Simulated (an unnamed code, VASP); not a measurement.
## MgO: VASP beside the unnamed code

```
Mg O
1.0
     3.29452    0.00000    0.00000
    -1.64726    2.85314    0.00000
     0.00000    0.00000   17.50000
Mg O
2 2
Direct
  0.33333 0.66667 0.25714
  0.50000 0.00000 0.50857
  0.66667 0.33333 0.25714
  0.83333 0.66667 0.50857
```

Alike in both runs: task single point; functional PBE; dispersion D3(BJ); k mesh 9 × 9 × 1; occupations gaussian, width 0.05 eV; no spin polarisation.

|  | VASP | unnamed code |
| --- | --- | --- |
| version | VASP 6.6.1 | unnamed code |
| potentials or method | VASP PAW PBE potentials, release 64 (Mg, O), cutoff 520 eV | scalar-relativistic, plane waves, PAW |
| valence electrons in the cell | 16 | 32 |

```csv
,VASP,unnamed code,unnamed code less VASP
gap on the k mesh at the Fermi level (eV),2.98,3.00,+0.013
least direct gap on the mesh (eV),3.34,3.35,+0.006
rms of the force components (eV/Å),0.027,0.027,-0.0002
```

VASP's potentials hold 16 valence electrons a cell and the unnamed code's 32, so a difference there can come from the potentials and not from the codes.

Run times:

|  | VASP | unnamed code |
| --- | --- | --- |
| wall time | not given | 4.4 s |
| run on | 1 core | 1 thread |
| processor | AMD EPYC 7R43 (Zen 3) | Intel Xeon 6975P-C (Granite Rapids) |
| launch command | `mpirun -np 1 vasp_std > vasp.out` | `dft run input.yaml --threads 1 --pin off --max-ram 3072MiB --backend cpu --events-out ev --progress --plain --runs-dir out` |

Each run was timed once on a shared host, so it is rough. A run may also have computed things that aren't shown. The unnamed code was a development build. These times show the scale of the cost.
